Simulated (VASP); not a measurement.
# PbSe (I4/mmm) in VASP: single point with PBEsol

Aim: the single point of PbSe with PBEsol.

All numbers are computed with VASP 6.6.1; they aren't measurements. Logs are shortened: lines on timing, memory, paths and dates and some standing lists are left out, and cuts for length are marked.

## (1) The cell of the first run

Symmetry: I4/mmm, No. 139, tetragonal system. Conventional cell: a = 4.315 Å, b = 4.315 Å, c = 6.133 Å, α = 90.00°, β = 90.00°, γ = 90.00°. Pb (site symmetry 4/mmm) has 6 Se at 3.05 to 3.07 Å within 4.0 Å. Se (site symmetry 4/mmm) has 6 Pb at 3.05 to 3.07 Å within 4.0 Å.

## (2) Single point, PBEsol, non-collinear spin, zero start, spin-orbit coupling (z stretched by +0.5 %, x and y held)

Input file INCAR:

```
PREC = Accurate
ENCUT = 520
EDIFF = 1E-7
ISMEAR = -1
SIGMA = 0.01
LREAL = False
LASPH = True
NELM = 150
ALGO = Normal
ISIF = 2
LWAVE = False
LCHARG = False
LNONCOLLINEAR = True
MAGMOM = 0 0 0 0 0 0
LORBIT = 11
LSORBIT = True
GGA_COMPAT = False
LORBMOM = True
GGA = PS
NBANDS = 32
```

Input file KPOINTS:

```
Automatic mesh
0
Gamma
  12 12 12
```

Input file POSCAR:

```
PbSe
1.0
    0.0000000000      3.0514739670      3.0667313369
    3.0514739670      0.0000000000      3.0667313369
    3.0514739670      3.0514739670      0.0000000000
Pb Se
1 1
Direct
    0.0000000000      0.0000000000      0.0000000000
    0.5000000000      0.5000000000      0.5000000000
```

Potentials or basis: VASP PAW PBE potentials, release 64 (Pb_d, Se).

On the command line:

```sh
> cat potpaw_PBE.64/Pb_d/POTCAR potpaw_PBE.64/Se/POTCAR > POTCAR
> mpirun -np 1 vasp_ncl > vasp.out
```

OUTCAR:

```text
PREC = Accurate
   ENCUT = 520
   EDIFF = 1E-7
   ISMEAR = -1
   LREAL = False
   LASPH = True
   NELM = 150
   ISIF = 2
   LNONCOLLINEAR = True
   LORBIT = 11
   LSORBIT = True
   GGA = PS

 ion  position               nearest neighbor table
   1  0.000  0.000  0.000-   2 3.05   2 3.05   2 3.05   2 3.05   2 3.07   2 3.07
   2  0.500  0.500  0.500-   1 3.05   1 3.05   1 3.05   1 3.05   1 3.07   1 3.07

  LATTYP: Found a body centered tetragonal cell.
 ALAT       =     4.3154358694
 C/A-ratio  =     1.4212846302

  Lattice vectors:

 A1 = (  -3.0514739670,   0.0000000000,   3.0667313369)
 A2 = (   3.0514739670,   0.0000000000,   3.0667313369)
 A3 = (   0.0000000000,   3.0514739670,  -3.0667313369)

Analysis of symmetry for initial positions (statically):
=====================================================================
 Subroutine PRICEL returns:
 Original cell was already a primitive cell.

 Routine SETGRP: Setting up the symmetry group for a
 body centered tetragonal supercell.

 Subroutine GETGRP returns: Found 16 space group operations
 (whereof 16 operations were pure point group operations)
 out of a pool of 16 trial point group operations.

The static configuration has the point symmetry D_4h.

Analysis of symmetry for dynamics (positions and initial velocities):
=====================================================================
 Subroutine PRICEL returns:
 Original cell was already a primitive cell.

 Routine SETGRP: Setting up the symmetry group for a
 body centered tetragonal supercell.

 Subroutine GETGRP returns: Found 16 space group operations
 (whereof 16 operations were pure point group operations)
 out of a pool of 16 trial point group operations.

The dynamic configuration has the point symmetry D_4h.

Analysis of structural, dynamic, and magnetic symmetry:
=====================================================================
 Subroutine PRICEL returns:
 Original cell was already a primitive cell.

 Routine SETGRP: Setting up the symmetry group for a
 body centered tetragonal supercell.

 Subroutine GETGRP returns: Found 16 space group operations
 (whereof 16 operations were pure point group operations)
 out of a pool of 16 trial point group operations.

The overall configuration has the point symmetry D_4h.

 Subroutine INISYM returns: Found 16 space group operations
 (whereof 16 operations are pure point group operations),
 and found     1 'primitive' translations

----------------------------------------------------------------------------------------

                                     Primitive cell

  volume of cell :      57.1117

  direct lattice vectors                    reciprocal lattice vectors
     0.000000000  3.051473967  3.066731337    -0.163855240  0.163855240  0.163040040
     3.051473967  0.000000000  3.066731337     0.163855240 -0.163855240  0.163040040
     3.051473967  3.051473967  0.000000000     0.163855240  0.163855240 -0.163040040

  length of vectors
     4.326237911  4.326237911  4.315435869     0.283335727  0.283335727  0.283335727

  position of ions in fractional coordinates (direct lattice)
     0.000000000  0.000000000  0.000000000
     0.500000000  0.500000000  0.500000000

  ion indices of the primitive-cell ions
   primitive index   ion index
                 1           1
                 2           2

----------------------------------------------------------------------------------------

 KPOINTS: Automatic mesh

Automatic generation of k-mesh.
 Grid dimensions read from file:
 generate k-points for:   12   12   12

 Generating k-lattice:

  Cartesian coordinates                     Fractional coordinates (reciprocal lattice)
    -0.013654603  0.013654603  0.013586670     0.083333333 -0.000000000  0.000000000
     0.013654603 -0.013654603  0.013586670    -0.000000000  0.083333333  0.000000000
     0.013654603  0.013654603 -0.013586670     0.000000000  0.000000000  0.083333333

  Length of vectors
     0.023611311  0.023611311  0.023611311

  Shift w.r.t. Gamma in fractional coordinates (k-lattice)
     0.000000000  0.000000000  0.000000000

 Subroutine IBZKPT returns following result:
 ===========================================

 Found    163 irreducible k-points:

 Following reciprocal coordinates:
            Coordinates               Weight
  0.000000  0.000000  0.000000      1.000000
  0.083333  0.000000  0.000000      8.000000
  0.166667  0.000000  0.000000      8.000000
  0.250000  0.000000  0.000000      8.000000
  0.333333  0.000000  0.000000      8.000000
  0.416667  0.000000  0.000000      8.000000
[... 16 lines left out ...]
  0.500000  0.166667  0.000000      8.000000
 -0.416667  0.166667  0.000000      8.000000
 [... further k-points ...]
[... 20 lines left out ...]
   EDIFFG = 0.1E-05   stopping-criterion for IOM
   NSW    =      0    number of steps for IOM
   IBRION =     -1    ionic relax: 0-MD 1-quasi-New 2-CG
   NFREE  =      0    steps in history (QN), initial steepest desc. (CG)
   ISIF   =      2    stress and relaxation
   ISYM   =      2    0-nonsym 1-usesym 2-fastsym
   POTIM  = 0.5000    time-step for ionic-motion
   TEBEG  =    0.0;   TEEND  =   0.0 temperature during run
   PSTRESS=    0.0 pullay stress
   NELECT =      20.0000    total number of electrons
   NUPDOWN=      -1.0000    fix difference up-down
   EMIN   =  10.00;   EMAX   =-10.00  energy-range for DOS
   EFERMI =   0.00;   METHOD = LEGACY
   ISMEAR =    -1;   SIGMA  =   0.01  broadening in eV -4-tet -1-fermi 0-gaus
   EFERMI_NEDOS =   21; number of points for ismear=-14 and -15
   IALGO  =     38    algorithm
   IMIX   =      4    mixing-type and parameters
     AMIX     =   0.40;   BMIX     =  1.00
     AMIX_MAG =   1.60;   BMIX_MAG =  1.00
  volume/ion in A,a.u.               =      28.56       192.70
  Fermi-wavevector in a.u.,A,eV,Ry     =   1.153922  2.180596 18.116649  1.331536
  Thomas-Fermi vector in A             =   2.290562
   LORBIT       =     11    0 simple, 1 ext, 2 COOP (PROOUT), +10 PAW based schemes
   GGA     = PS    functional components
   LHFCALC =     F    Hartree Fock is set to
   AEXX    =    0.0000 exact exchange contribution
   IVDW    =     0    specifies the selected vdW correction
   LEPSILON=     F    determine dielectric tensor
   LRPA    =     F    only Hartree local field effects (RPA)
  energy-cutoff  :      520.00
  volume of cell :       57.11
 maximum number of plane-waves:      3128
   NGX = 17   NGY = 17   NGZ = 17

 number of electron      20.0000001 magnetization      -0.0000000      0.0000000     -0.0000000

 number of electron      20.0000001 magnetization       0.0000000     -0.0000000      0.0000000

 number of electron      20.0000001 magnetization      -0.0000000     -0.0000000     -0.0000000

 number of electron      20.0000001 magnetization       0.0000000      0.0000000      0.0000000

 Free energy of the ion-electron system (eV)
  ---------------------------------------------------
  ext. energy  EPLUGINS =         0.00000000
  ---------------------------------------------------
  free energy    TOTEN  =        -9.34536807 eV

  energy without entropy =       -9.34536798  energy(sigma->0) =       -9.34536803

 E-fermi :   4.8635     XC(G=0):  -9.7348

 val. band max:        4.7710159367   @ k =   0.5000   0.0000   0.0000
 cond. band min:       4.9559315570   @ k =   0.5000   0.0000   0.0000
 fundamental gap:      0.1849156203
 Fermi energy:         4.8634735318

 k-point     1 :       0.0000    0.0000    0.0000
  band No.  band energies     occupation
      1     -13.2485      1.00000
      2     -13.2485      1.00000
      3     -13.2469      1.00000
      4     -13.2469      1.00000
      5     -10.6998      1.00000
      6     -10.6998      1.00000
[... 829 lines left out ...]
     31      14.3223      0.00000
     32      14.3223      0.00000

 [... further k-points ...]
[... 5 lines left out ...]
  --------------------------------------------------------------------------------------
  -------------------------------------------------------------------------------------
  Total       -0.1214626     -0.1214626     -0.3261475      0.0000000      0.0000000      0.0000000
  in kB       -3.4074397     -3.4074397     -9.1495459      0.0000000      0.0000000      0.0000000
  external PRESSURE =      -5.3214751 kB  Pullay stress =       0.0000000 kB

 VOLUME and BASIS-vectors are now :
 -----------------------------------------------------------------------------
  energy-cutoff  :      520.00
  volume of cell :       57.11
      direct lattice vectors                 reciprocal lattice vectors
     0.000000000  3.051473967  3.066731337    -0.163855240  0.163855240  0.163040040
     3.051473967  0.000000000  3.066731337     0.163855240 -0.163855240  0.163040040
     3.051473967  3.051473967  0.000000000     0.163855240  0.163855240 -0.163040040

 POSITION                                       TOTAL-FORCE (eV/Angst)
 -----------------------------------------------------------------------------------
      0.00000      0.00000      0.00000         0.000000      0.000000      0.000000
      3.05147      3.05147      3.06673        -0.000000     -0.000000     -0.000000
 -----------------------------------------------------------------------------------
    total drift:                                0.000000     -0.000000     -0.000000

  FREE ENERGIE OF THE ION-ELECTRON SYSTEM (eV)
  ---------------------------------------------------
  free  energy   TOTEN  =        -9.3453680743 eV

  energy  without entropy=       -9.3453679827  energy(sigma->0) =       -9.34536803

 orbital moment (x)

 # of ion     p       d       tot
 ----------------------------------------
  1         0.000  -0.000   0.000
  2        -0.000   0.000  -0.000
 ----------------------------------------
            0.000  -0.000   0.000

 orbital moment (y)

 # of ion     p       d       tot
 ----------------------------------------
  1        -0.000  -0.000  -0.000
  2         0.000   0.000   0.000
 ----------------------------------------
           -0.000  -0.000  -0.000

 orbital moment (z)

 # of ion     p       d       tot
 ----------------------------------------
  1         0.000  -0.000  -0.000
  2         0.000   0.000   0.000
 ----------------------------------------
            0.000  -0.000  -0.000

 Spin-Orbit-Coupling matrix elements

 Ion:    1  E_soc:     -0.8524831
 l=   1
     0.0000000    -0.0747604    -0.0751179
    -0.0747604     0.0000000    -0.0747604
    -0.0751179    -0.0747604     0.0000000
 l=   2
     0.0000000    -0.0134981     0.0000000    -0.0134981    -0.0537025
    -0.0134981     0.0000000    -0.0402785    -0.0134973    -0.0134249
     0.0000000    -0.0402785     0.0000000    -0.0402785     0.0000000
    -0.0134981    -0.0134973    -0.0402785     0.0000000    -0.0134249
    -0.0537025    -0.0134249     0.0000000    -0.0134249     0.0000000
 l=   3
     0.0000000     0.0000000     0.0000000     0.0000000     0.0000000     0.0000000     0.0000000
     0.0000000     0.0000000     0.0000000     0.0000000     0.0000000     0.0000000     0.0000000
     0.0000000     0.0000000     0.0000000     0.0000000     0.0000000     0.0000000     0.0000000
     0.0000000     0.0000000     0.0000000     0.0000000     0.0000000     0.0000000     0.0000000
     0.0000000     0.0000000     0.0000000     0.0000000     0.0000000     0.0000000     0.0000000
     0.0000000     0.0000000     0.0000000     0.0000000     0.0000000     0.0000000     0.0000000
     0.0000000     0.0000000     0.0000000     0.0000000     0.0000000     0.0000000     0.0000000

 Ion:    2  E_soc:     -0.0499372
 l=   1
     0.0000000    -0.0083372    -0.0083461
    -0.0083372     0.0000000    -0.0083372
    -0.0083461    -0.0083372     0.0000000
 l=   2
     0.0000000    -0.0000022     0.0000000    -0.0000022     0.0000197
    -0.0000022     0.0000000     0.0000143    -0.0000020     0.0000049
     0.0000000     0.0000143     0.0000000     0.0000143     0.0000000
    -0.0000022    -0.0000020     0.0000143     0.0000000     0.0000049
     0.0000197     0.0000049     0.0000000     0.0000049     0.0000000
 l=   3
     0.0000000     0.0000000     0.0000000     0.0000000     0.0000000     0.0000000     0.0000000
     0.0000000     0.0000000     0.0000000     0.0000000     0.0000000     0.0000000     0.0000000
     0.0000000     0.0000000     0.0000000     0.0000000     0.0000000     0.0000000     0.0000000
     0.0000000     0.0000000     0.0000000     0.0000000     0.0000000     0.0000000     0.0000000
     0.0000000     0.0000000     0.0000000     0.0000000     0.0000000     0.0000000     0.0000000
     0.0000000     0.0000000     0.0000000     0.0000000     0.0000000     0.0000000     0.0000000
     0.0000000     0.0000000     0.0000000     0.0000000     0.0000000     0.0000000     0.0000000

 total charge

# of ion       s       p       d       tot
------------------------------------------
    1        1.453   0.568   9.839  11.861
    2        1.473   2.301   0.019   3.792
--------------------------------------------------
tot          2.926   2.869   9.858  15.653

 magnetization (x)

# of ion       s       p       d       tot
------------------------------------------
    1        0.000  -0.000   0.000  -0.000
    2        0.000   0.000   0.000   0.000
--------------------------------------------------
tot          0.000  -0.000   0.000  -0.000

 magnetization (y)

# of ion       s       p       d       tot
------------------------------------------
    1        0.000  -0.000   0.000  -0.000
    2        0.000  -0.000   0.000  -0.000
--------------------------------------------------
tot          0.000  -0.000   0.000  -0.000

 magnetization (z)

# of ion       s       p       d       tot
------------------------------------------
    1        0.000  -0.000  -0.000  -0.000
    2        0.000  -0.000   0.000   0.000
--------------------------------------------------
tot          0.000  -0.000  -0.000  -0.000
```

Run time: 12 min. Hardware: 1 thread of Oxide Virtual Turin-like, shared host; peak memory 0.56 GiB.

Results:

```
Free energy                                           : -9.3454 eV
Pressure                                              : -0.5 GPa
Net moment                                            : 0.00 μB per cell
Valence electrons inside the program's atomic spheres : Pb 11.86; Se 3.79
```

Moments on the atoms (μB; x, y, z):
```
Pb  0.00 0.00 0.00
Se  0.00 0.00 0.00
```

Caveat: the cell differs from its parent crystal (z stretched by +0.5 %, x and y held); the PAW data sets were made with another functional, which shifts forces and pressure a little.
